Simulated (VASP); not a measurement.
Write the native input for VASP 6.6.1 that does the following.

```
Task                   : single point
Functional             : PBE
Dispersion             : D3(BJ)
Potentials or basis    : VASP PAW PBE potentials, release 64 (Al)
Cutoff                 : 400 eV
k mesh                 : 9 × 9 × 1
Occupations            : methfessel-paxton, width 0.1 eV
Spin                   : no spin polarisation
Dipole correction      : yes
Further INCAR settings : ALGO = Normal; EDIFF = 1e-06; NBANDS = 30; NELMDL = -8
```

The structure of Al lies in POSCAR:

```
Al
1.0
    4.8111003647      0.0000000000      0.0000000000
   -2.4055501824      4.1665351360      0.0000000000
    0.0000000000      0.0000000000     32.5222322153
Al
12
Direct
    0.0000000000      0.0000000000      0.5992726497
    0.3333333333      0.6666666667      0.5842498543
    0.6666666667      0.3333333333      0.5921007480
    0.3380650729      0.9978600290      0.6672094135
    0.6597949561      0.6619349271      0.6672094135
    0.0021399710      0.3402050439      0.6672094135
    0.6667594778      1.0001053556      0.7405370144
   -0.0001053556      0.6666541222      0.7405370144
    0.3333458778      0.3332405222      0.7405370144
    0.0000000000      0.0000000000      0.8138449179
    0.3333333333      0.6666666667      0.8141605201
    0.6666666667      0.3333333333      0.8137423425
```

One way to write it, as run:

INCAR

```
SYSTEM = Al
PREC = Accurate
ENCUT = 400
EDIFF = 1E-6
ISMEAR = 1
SIGMA = 0.1
LREAL = .False.
LASPH = .True.
NELM = 120
ALGO = Normal
ISIF = 2
LWAVE = .False.
LCHARG = .False.
LDIPOL = .True.
IDIPOL = 3
DIPOL = 0.5 0.5 0.703
GGA = PE
IVDW = 12
NBANDS = 30
GGA_COMPAT = .False.
NELMDL = -8
```

KPOINTS

```
regular mesh
0
Gamma
  9 9 1
  0 0 0
```

Potentials or basis: VASP PAW PBE potentials, release 64 (Al).

Launch:

```sh
$ cat potpaw_PBE.64/Al/POTCAR > POTCAR
$ mpirun -np 1 vasp_std > vasp.out
```

Results of the run:

* Largest force: 0.488 eV/Å
* Band gap on the k mesh: zero (bands 18 and 19 overlap by 1.50 eV)
* Dispersion energy per atom: -0.264 eV

It took 8.4 min on 1 thread of Intel(R) Xeon(R) Processor (Emerald Rapids) (shared host), peak memory 0.56 GiB.
